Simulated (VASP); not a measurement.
Write the native input for VASP 6.6.1 that does the following.

* Task: relaxation of shape and atoms at fixed volume
* Functional: PBEsol
* Potentials or basis: VASP PAW PBE potentials, release 64 (Pb_d, O)
* Cutoff: 600 eV
* k mesh: 8 × 8 × 10
* Occupations: gaussian, width 0.1 eV
* Spin: no spin polarisation
* Dipole correction: no
* Further INCAR settings: ALGO = Normal; EDIFF = 1e-06; IBRION = 2; EDIFFG = -0.01; NSW = 50; ISIF = 4

The structure of PbO2 lies in POSCAR:

```
PbO2
1.0
    5.2013594859      0.0000000000      0.0000000000
    0.0000000000      5.2013594859      0.0000000000
    0.0000000000      0.0000000000      3.4639863754
Pb O
2 4
Direct
    0.0000000000      0.0000000000      0.0000000000
    0.5000000000      0.5000000000      0.5000000000
    0.3091625459      0.3091625459      0.0000000000
    0.1908374541      0.8091625459      0.5000000000
    0.6908374541      0.6908374541      0.0000000000
    0.8091625459      0.1908374541      0.5000000000
```

The input as run:

INCAR

```
SYSTEM = PbO2
PREC = Accurate
ENCUT = 600
EDIFF = 1E-6
ISMEAR = 0
SIGMA = 0.1
LREAL = .FALSE.
LASPH = .TRUE.
NELM = 60
ALGO = Normal
ISIF = 4
LWAVE = .FALSE.
LCHARG = .FALSE.
GGA = PS
IBRION = 2
NSW = 50
EDIFFG = -0.01
```

KPOINTS

```
Automatic mesh
0
G
  8 8 10
  0 0 0
```

Potentials or basis: VASP PAW PBE potentials, release 64 (Pb_d, O).

Launch:

```sh
$ cat potpaw_PBE.64/Pb_d/POTCAR potpaw_PBE.64/O/POTCAR > POTCAR
$ mpirun -np 1 vasp_std > vasp.out
```

It gave:

```yaml
Energy_gained_by_relaxing: 1.2 meV/atom
Ionic_steps: 4
Pressure_after_relaxing: -8.8 GPa
Largest_force_after_relaxing: 0.009 eV/Å
Band_gap_on_the_k_mesh: 0.02 eV (least direct gap 0.07 eV)
```

Caveat: the PAW data sets were made with another functional, which shifts forces and pressure a little; spin-orbit coupling is left out, which moves the levels of the heavy elements.

Run time: 11 min on 1 thread of Intel(R) Xeon(R) Platinum 8488C (Sapphire Rapids), on a shared host, peak memory 0.4 GiB.
